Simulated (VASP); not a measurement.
# Mg in VASP: single point with PBE

Aim: the single point of Mg with PBE.

All numbers are computed with VASP 6.6.1; they aren't measurements. Logs are shortened: lines on timing, memory, paths and dates and some standing lists are left out, and cuts for length are marked.

**1. The cell of the first run**

The cell holds a sublattice, 1 atom: a = 5.112 Å, b = 5.112 Å, c = 4.735 Å, α = 90.00°, β = 90.00°, γ = 120.00°.

**2. Single point, PBE**

The input, INCAR:

```
SYSTEM = Mg
  PREC = Accurate
  ENCUT = 520
  EDIFF = 1E-6
  ISMEAR = 0
  SIGMA = 0.1
  LREAL = .False.
  LASPH = .True.
  NELM = 120
  ALGO = Normal
  ISIF = 2
  LWAVE = .False.
  LCHARG = .False.
  GGA = PE
  NBANDS = 7
  GGA_COMPAT = .False.
```

The input, KPOINTS:

```
regular mesh
0
Gamma
  9 9 8
  0 0 0
```

The input, POSCAR:

```
Mg
1.0
    5.1119898234      0.0000000000      0.0000000000
   -2.5559949117      4.4271130510      0.0000000000
    0.0000000000      0.0000000000      4.7345900000
Mg
1
Direct
    0.0000000000      0.0000000000      0.5000000000
```

Potentials or basis: VASP PAW PBE potentials, release 64 (Mg).

Command:

```
cat potpaw_PBE.64/Mg/POTCAR > POTCAR
mpirun -np 1 vasp_std > vasp.out
```

OUTCAR:

```text
SYSTEM = Mg
   PREC = Accurate
   ENCUT = 520
   EDIFF = 1E-6
   ISMEAR = 0
   LREAL = .False.
   LASPH = .True.
   NELM = 120
   ISIF = 2
   GGA = PE

 ion  position               nearest neighbor table
   1  0.000  0.000  0.500-

  LATTYP: Found a hexagonal cell.
 ALAT       =     5.1119898234
 C/A-ratio  =     0.9261735965

  Lattice vectors:

 A1 = (   5.1119898234,   0.0000000000,   0.0000000000)
 A2 = (  -2.5559949117,   4.4271130510,   0.0000000000)
 A3 = (   0.0000000000,   0.0000000000,   4.7345900000)

Analysis of symmetry for initial positions (statically):
=====================================================================
 Subroutine PRICEL returns:
 Original cell was already a primitive cell.

 Routine SETGRP: Setting up the symmetry group for a
 hexagonal supercell.

 Subroutine GETGRP returns: Found 24 space group operations
 (whereof 24 operations were pure point group operations)
 out of a pool of 24 trial point group operations.

The static configuration has the point symmetry D_6h.

Analysis of symmetry for dynamics (positions and initial velocities):
=====================================================================
 Subroutine PRICEL returns:
 Original cell was already a primitive cell.

 Routine SETGRP: Setting up the symmetry group for a
 hexagonal supercell.

 Subroutine GETGRP returns: Found 24 space group operations
 (whereof 24 operations were pure point group operations)
 out of a pool of 24 trial point group operations.

The dynamic configuration has the point symmetry D_6h.

 Subroutine INISYM returns: Found 24 space group operations
 (whereof 24 operations are pure point group operations),
 and found     1 'primitive' translations

----------------------------------------------------------------------------------------

                                     Primitive cell

  volume of cell :     107.1502

  direct lattice vectors                    reciprocal lattice vectors
     5.111989823  0.000000000  0.000000000     0.195618543  0.112940418  0.000000000
    -2.555994912  4.427113051  0.000000000     0.000000000  0.225880837  0.000000000
     0.000000000  0.000000000  4.734590000     0.000000000  0.000000000  0.211211530

  length of vectors
     5.111989823  5.111989823  4.734590000     0.225880837  0.225880837  0.211211530

  position of ions in fractional coordinates (direct lattice)
     0.000000000  0.000000000  0.500000000

  ion indices of the primitive-cell ions
   primitive index   ion index
                 1           1

----------------------------------------------------------------------------------------

 KPOINTS: regular mesh

Automatic generation of k-mesh.
 Grid dimensions read from file:
 generate k-points for:    9    9    8

 Generating k-lattice:

  Cartesian coordinates                     Fractional coordinates (reciprocal lattice)
     0.021735394  0.012548935  0.000000000     0.111111111  0.000000000  0.000000000
     0.000000000  0.025097871  0.000000000     0.000000000  0.111111111  0.000000000
     0.000000000  0.000000000  0.026401441     0.000000000  0.000000000  0.125000000

  Length of vectors
     0.025097871  0.025097871  0.026401441

  Shift w.r.t. Gamma in fractional coordinates (k-lattice)
     0.000000000  0.000000000  0.000000000

 Subroutine IBZKPT returns following result:
 ===========================================

 Found     60 irreducible k-points:

 Following reciprocal coordinates:
            Coordinates               Weight
  0.000000  0.000000  0.000000      1.000000
  0.111111 -0.000000  0.000000      6.000000
  0.222222 -0.000000  0.000000      6.000000
  0.333333 -0.000000  0.000000      6.000000
  0.444444 -0.000000  0.000000      6.000000
  0.111111  0.111111  0.000000      6.000000
[... 16 lines left out ...]
  0.333333  0.222222  0.125000     24.000000
  0.333333  0.333333  0.125000      4.000000
 [... further k-points ...]
   k-points           NKPTS =     60   k-points in BZ     NKDIM =     60   number of bands    NBANDS=      7
   number of dos      NEDOS =    301   number of ions     NIONS =      1
   total plane-waves  NPLWV =  57600
   dimension x,y,z NGX =    40 NGY =   40 NGZ =   36
   dimension x,y,z NGXF=    80 NGYF=   80 NGZF=   72
   ions per type =               1
   NGX,Y,Z   is equivalent  to a cutoff of  13.01, 13.01, 12.64 a.u.
   NGXF,Y,Z  is equivalent  to a cutoff of  26.02, 26.02, 25.28 a.u.
 SYSTEM =  Mg
   PREC   = accura    normal or accurate (medium, high low for compatibility)
   ISTART =      0    job   : 0-new  1-cont  2-samecut
   ICHARG =      2    charge: 1-file 2-atom 10-const
   ISPIN  =      1    spin polarized calculation?
   LNONCOLLINEAR =      F non collinear calculations
   LSORBIT =      F    spin-orbit coupling
   LASPH  =      T    aspherical Exc in radial PAW
   ENCUT  =  520.0 eV  38.22 Ry    6.18 a.u.   9.50  9.50  8.80*2*pi/ulx,y,z
   NELM   =    120;   NELMIN=  2; NELMDL= -5     # of ELM steps
   EDIFF  = 0.1E-05   stopping-criterion for ELM
   LREAL  =      F    real-space projection
   EDIFFG = 0.1E-04   stopping-criterion for IOM
   NSW    =      0    number of steps for IOM
   IBRION =     -1    ionic relax: 0-MD 1-quasi-New 2-CG
   NFREE  =      0    steps in history (QN), initial steepest desc. (CG)
   ISIF   =      2    stress and relaxation
   ISYM   =      2    0-nonsym 1-usesym 2-fastsym
   POTIM  = 0.5000    time-step for ionic-motion
   TEBEG  =    0.0;   TEEND  =   0.0 temperature during run
   PSTRESS=    0.0 pullay stress
   NELECT =       2.0000    total number of electrons
   NUPDOWN=      -1.0000    fix difference up-down
   EMIN   =  10.00;   EMAX   =-10.00  energy-range for DOS
   EFERMI =   0.00;   METHOD = LEGACY
   ISMEAR =     0;   SIGMA  =   0.10  broadening in eV -4-tet -1-fermi 0-gaus
   EFERMI_NEDOS =   21; number of points for ismear=-14 and -15
   IALGO  =     38    algorithm
   IMIX   =      4    mixing-type and parameters
     AMIX     =   0.40;   BMIX     =  1.00
     AMIX_MAG =   1.60;   BMIX_MAG =  1.00
  volume/ion in A,a.u.               =     107.15       723.09
  Fermi-wavevector in a.u.,A,eV,Ry     =   0.434264  0.820640  2.565858  0.188585
  Thomas-Fermi vector in A             =   1.405176
   LORBIT       =      0    0 simple, 1 ext, 2 COOP (PROOUT), +10 PAW based schemes
   GGA     = PE    functional components
   LHFCALC =     F    Hartree Fock is set to
   AEXX    =    0.0000 exact exchange contribution
   IVDW    =     0    specifies the selected vdW correction
   LEPSILON=     F    determine dielectric tensor
   LRPA    =     F    only Hartree local field effects (RPA)
 non-spin polarized calculation
 Gauss-broadening in eV      SIGMA  =   0.10
  energy-cutoff  :      520.00
  volume of cell :      107.15
 maximum number of plane-waves:      2911
 NGX is ok and might be reduce to    40
   NGX = 19   NGY = 19   NGZ = 17

 number of electron       2.0000000 magnetization

 Free energy of the ion-electron system (eV)
  ---------------------------------------------------
  ext. energy  EPLUGINS =         0.00000000
  ---------------------------------------------------
  free energy    TOTEN  =        -0.12737077 eV

  energy without entropy =       -0.12737077  energy(sigma->0) =       -0.12737077

 E-fermi :  -1.9131     XC(G=0):  -4.2719

 val. band max:       -2.3157446419   @ k =   0.3333   0.3333   0.5000
 cond. band min:      -1.3959203217   @ k =   0.0000   0.0000   0.5000
 fundamental gap:      0.9198243202
 Fermi energy:        -1.9131118262

 k-point     1 :       0.0000    0.0000    0.0000
  band No.  band energies     occupation
      1      -4.3265      2.00000
      2       1.9709      0.00000
      3       2.0965      0.00000
      4       2.0965      0.00000
      5       3.3247      0.00000
      6       3.5787      0.00000
      7       4.5245      0.00000

 k-point     2 :       0.1111   -0.0000    0.0000
  band No.  band energies     occupation
      1      -4.2491      2.00000
      2       1.4120      0.00000
      3       1.9333      0.00000
      4       2.0345      0.00000
      5       3.4360      0.00000
      6       3.8207      0.00000
      7       4.4483      0.00000

 k-point     3 :       0.2222   -0.0000    0.0000
  band No.  band energies     occupation
      1      -4.0250      2.00000
      2       0.3653      0.00000
      3       1.6212      0.00000
      4       2.2141      0.00000
      5       3.2703      0.00000
      6       3.7008      0.00000
      7       5.4664      0.00000

 k-point     4 :       0.3333   -0.0000    0.0000
  band No.  band energies     occupation
      1      -3.6914      2.00000
      2      -0.5748      0.00000
      3       1.3567      0.00000
      4       2.4650      0.00000
      5       2.8552      0.00000
      6       4.0841      0.00000
      7       6.0008      0.00000

 k-point     5 :       0.4444   -0.0000    0.0000
  band No.  band energies     occupation
      1      -3.3766      2.00000
      2      -1.2039      0.00000
      3       1.2135      0.00000
      4       2.6452      0.00000
      5       2.6744      0.00000
      6       4.4943      0.00000
      7       5.5012      0.00000

 k-point     6 :       0.1111    0.1111    0.0000
  band No.  band energies     occupation
      1      -4.0980      2.00000
      2       0.7172      0.00000
      3       1.5083      0.00000
      4       2.1564      0.00000
      5       3.6078      0.00000
      6       4.0022      0.00000
      7       4.3459      0.00000

 k-point     7 :       0.2222    0.1111    0.0000
  band No.  band energies     occupation
      1      -3.8160      2.00000
      2      -0.1426      0.00000
      3       1.0181      0.00000
      4       2.3744      0.00000
      5       3.6741      0.00000
      6       3.9398      0.00000
      7       5.1991      0.00000

 k-point     8 :       0.3333    0.1111    0.0000
  band No.  band energies     occupation
      1      -3.4733      2.00000
      2      -0.8996      0.00000
      3       0.7259      0.00000
      4       2.6155      0.00000
      5       3.4177      0.00000
      6       4.3549      0.00000
      7       5.7432      0.00000

 k-point     9 :       0.4444    0.1111    0.0000
  band No.  band energies     occupation
      1      -3.2854      2.00000
      2      -1.2339      0.00000
      3       0.6301      0.00000
      4       2.7316      0.00000
      5       3.3287      0.00000
      6       4.6217      0.00000
      7       5.4963      0.00000

 k-point    10 :       0.2222    0.2222    0.0000
  band No.  band energies     occupation
      1      -3.5135      2.00000
      2      -0.6061      0.00000
      3       0.2737      0.00000
      4       2.5906      0.00000
      5       4.2855      0.00000
      6       4.4833      0.00000
      7       5.1432      0.00000

 k-point    11 :       0.3333    0.2222    0.0000
  band No.  band energies     occupation
      1      -3.2443      2.00000
      2      -0.9771      0.00000
      3      -0.1110      0.00000
      4       2.7614      0.00000
      5       4.5208      0.00000
      6       4.6867      0.00000
      7       5.7256      0.00000
[... 51 lines left out ...]
 k-point    17 :       0.4444   -0.0000    0.1250
  band No.  band energies     occupation
      1      -3.2927      2.00000
      2      -1.1205      0.00000
      3       1.2856      0.00000
      4       1.8980      0.00000
      5       2.7391      0.00000
      6       4.2506      0.00000
      7       5.4577      0.00000

 k-point    18 :       0.1111    0.1111    0.1250
  band No.  band energies     occupation
      1      -4.0133      2.00000
      2       0.7963      0.00000
      3       1.2694      0.00000
      4       1.5811      0.00000
      5       4.0836      0.00000
      6       4.4061      0.00000
      7       4.6485      0.00000

 k-point    19 :       0.2222    0.1111    0.1250
  band No.  band energies     occupation
      1      -3.7315      2.00000
      2      -0.0612      0.00000
      3       1.0944      0.00000
      4       1.5235      0.00000
      5       3.7635      0.00000
      6       4.7894      0.00000
      7       5.1413      0.00000

 k-point    20 :       0.3333    0.1111    0.1250
  band No.  band energies     occupation
      1      -3.3892      2.00000
      2      -0.8166      0.00000
      3       0.8036      0.00000
      4       1.8197      0.00000
      5       3.5037      0.00000
      6       4.4882      0.00000
      7       5.3832      0.00000

 k-point    21 :       0.4444    0.1111    0.1250
  band No.  band energies     occupation
      1      -3.2016      2.00000
      2      -1.1504      0.00000
      3       0.7082      0.00000
      4       1.9724      0.00000
      5       3.4149      0.00000
      6       4.2408      0.00000
      7       5.5175      0.00000

 k-point    22 :       0.2222    0.2222    0.1250
  band No.  band energies     occupation
      1      -3.4293      2.00000
      2      -0.5237      0.00000
      3       0.3536      0.00000
      4       1.7867      0.00000
      5       4.5421      0.00000
      6       4.6616      0.00000
      7       5.1717      0.00000

 k-point    23 :       0.3333    0.2222    0.1250
  band No.  band energies     occupation
      1      -3.1605      2.00000
      2      -0.8940      0.00000
      3      -0.0299      0.00000
      4       2.0076      0.00000
      5       4.4650      0.00000
      6       4.6013      0.00000
      7       5.3948      0.00000

 k-point    24 :       0.3333    0.3333    0.1250
  band No.  band energies     occupation
      1      -3.0573      2.00000
      2      -0.6345      0.00000
      3      -0.6345      0.00000
      4       2.0889      0.00000
      5       4.7300      0.00000
      6       4.7300      0.00000
      7       5.6797      0.00000

 [... further k-points ...]
[... 5 lines left out ...]
  --------------------------------------------------------------------------------------
  -------------------------------------------------------------------------------------
  Total       -0.2973379     -0.2973379     -0.2949254      0.0000000     -0.0000000      0.0000000
  in kB       -4.4459833     -4.4459833     -4.4099102      0.0000000     -0.0000000      0.0000000
  external PRESSURE =      -4.4339589 kB  Pullay stress =       0.0000000 kB

 VOLUME and BASIS-vectors are now :
 -----------------------------------------------------------------------------
  energy-cutoff  :      520.00
  volume of cell :      107.15
      direct lattice vectors                 reciprocal lattice vectors
     5.111989823  0.000000000  0.000000000     0.195618543  0.112940418  0.000000000
    -2.555994912  4.427113051  0.000000000     0.000000000  0.225880837  0.000000000
     0.000000000  0.000000000  4.734590000     0.000000000  0.000000000  0.211211530

 POSITION                                       TOTAL-FORCE (eV/Angst)
 -----------------------------------------------------------------------------------
      0.00000      0.00000      2.36729         0.000000      0.000000      0.000000
 -----------------------------------------------------------------------------------
    total drift:                                0.000000      0.000000      0.000000

  FREE ENERGIE OF THE ION-ELECTRON SYSTEM (eV)
  ---------------------------------------------------
  free  energy   TOTEN  =        -0.1273707656 eV

  energy  without entropy=       -0.1273707656  energy(sigma->0) =       -0.12737077
```

Wall time 54 s (1 thread of Intel Xeon 8259CL, shared host); peak memory 0.24 GiB.

What came out:

- Free energy: -0.1274 eV
- Pressure: -0.4 GPa
- Band gap on the k mesh: 0.92 eV, indirect (least direct gap 2.05 eV)
